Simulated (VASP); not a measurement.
Write the native input for VASP 6.6.1 that does the following.

```yaml
Task: single point
Functional: PBE
Potentials_or_basis: VASP PAW PBE potentials, release 64 (Ba_sv, Ti_sv, O_h)
Cutoff: 1340 eV
k_mesh: 6 × 6 × 6
Occupations: gaussian, width 0.01 eV
Spin: no spin polarisation
Dipole_correction: no
Further_INCAR_settings: ALGO = Normal; EDIFF = 1e-06; NBANDS = 28
```

The structure of BaTiO3 lies in POSCAR:

```
BaTiO3
1.0
    2.8631887869      1.6530628169      2.3565004758
   -2.8631887869      1.6530628169      2.3565004758
    0.0000000000     -3.3061256338      2.3565004757
Ba Ti O
1 1 3
Direct
   -0.0054008912     -0.0054008912     -0.0054008912
    0.4803547845      0.4803547845      0.4803547845
    0.5112004268      0.5112004268      0.0218452530
    0.0218452530      0.5112004268      0.5112004268
    0.5112004268      0.0218452530      0.5112004268
```

The input as run:

INCAR

```
ALGO = Normal
EDIFF = 1E-6
ENCUT = 1340
GGA = PE
GGA_COMPAT = False
ISIF = 2
ISMEAR = 0
LASPH = True
LCHARG = True
LELF = True
LREAL = False
LVHAR = True
LWAVE = False
NBANDS = 28
NELM = 120
PREC = Accurate
SIGMA = 0.01
```

KPOINTS

```
k-points
0
Gamma
  6 6 6
```

Potentials or basis: VASP PAW PBE potentials, release 64 (Ba_sv, Ti_sv, O_h).

Command:

```sh
$ cat potpaw_PBE.64/Ba_sv/POTCAR potpaw_PBE.64/Ti_sv/POTCAR potpaw_PBE.64/O_h/POTCAR > POTCAR
$ mpirun -np 1 vasp_std > vasp.out
```

It gave:

```
Pressure               : 1.3 GPa
Largest force          : 0.050 eV/Å
Band gap on the k mesh : 2.59 eV (least direct gap 3.13 eV)
```

Caveat: spin-orbit coupling is left out, which moves the levels of the heavy elements.

It took 3.1 min on 1 thread of Intel(R) Xeon(R) Platinum 8259CL CPU @ 2.50GHz (Skylake/Cascade Lake), on a shared host, peak memory 0.49 GiB.
